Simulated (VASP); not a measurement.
Wanted: the native input for a VASP 6.6.1 run.

| Quantity | Value |
| --- | --- |
| Task | electric field gradients |
| Functional | PBE |
| Potentials or basis | VASP PAW PBE potentials, release 64 (Mn_pv, Hg) |
| Cutoff | 520 eV |
| k mesh | 11 × 11 × 11 |
| Occupations | fermi-dirac, width 0.05 eV |
| Spin | collinear spin, ferromagnetic start |
| Starting moments | [4.0, 0.0] μB |
| Dipole correction | no |
| Further INCAR settings | ALGO = Normal; EDIFF = 1e-08; NBANDS = 24 |

The structure of MnHg lies in POSCAR:

```
MnHg
1.0
    3.3524869601      0.0000000000      0.0000000000
    0.0000000000      3.3524869601      0.0000000000
    0.0000000000      0.0000000000      3.3779772807
Mn Hg
1 1
Direct
    0.5000000000      0.5000000000      0.5000000000
    0.0000000000      0.0000000000      0.0000000000
```

These files were run (other wordings do the same):

INCAR

```
SYSTEM = MnHg
ALGO = Normal
EDIFF = 1E-8
ENCUT = 520
GGA = PE
ISIF = 2
ISMEAR = -1
ISPIN = 2
LASPH = .TRUE.
LCHARG = .FALSE.
LEFG = .TRUE.
LMAXMIX = 4
LORBIT = 11
LREAL = .FALSE.
LWAVE = .FALSE.
MAGMOM = 4 0
NBANDS = 24
NELM = 150
PREC = Accurate
SIGMA = 0.05
```

KPOINTS

```
k-points
0
G
  11 11 11
  0 0 0
```

Potentials or basis: VASP PAW PBE potentials, release 64 (Mn_pv, Hg).

The run is started by

```sh
$ cat potpaw_PBE.64/Mn_pv/POTCAR potpaw_PBE.64/Hg/POTCAR > POTCAR
$ mpirun -np 1 vasp_std > vasp.out
```

Results of the run:

```json
{
 "Pressure": "-1.9 GPa",
 "Net moment": "4.03 μB per cell",
 "Site moments": "Mn +3.92; Hg -0.05 μB",
 "Largest electric field gradient by atom": "Mn +0.7; Hg +0.4 V/Å²",
 "Valence electrons inside the program's atomic spheres": "Mn 11.36; Hg 10.56"
}
```

Caveat: without QUAD_EFG the Cq values of the log hold for a quadrupole moment of 1 mb, not for the nuclei.

It took 3.5 min on 1 thread of Intel(R) Xeon(R) Platinum 8488C (Sapphire Rapids) (shared host), peak memory 0.3 GiB.
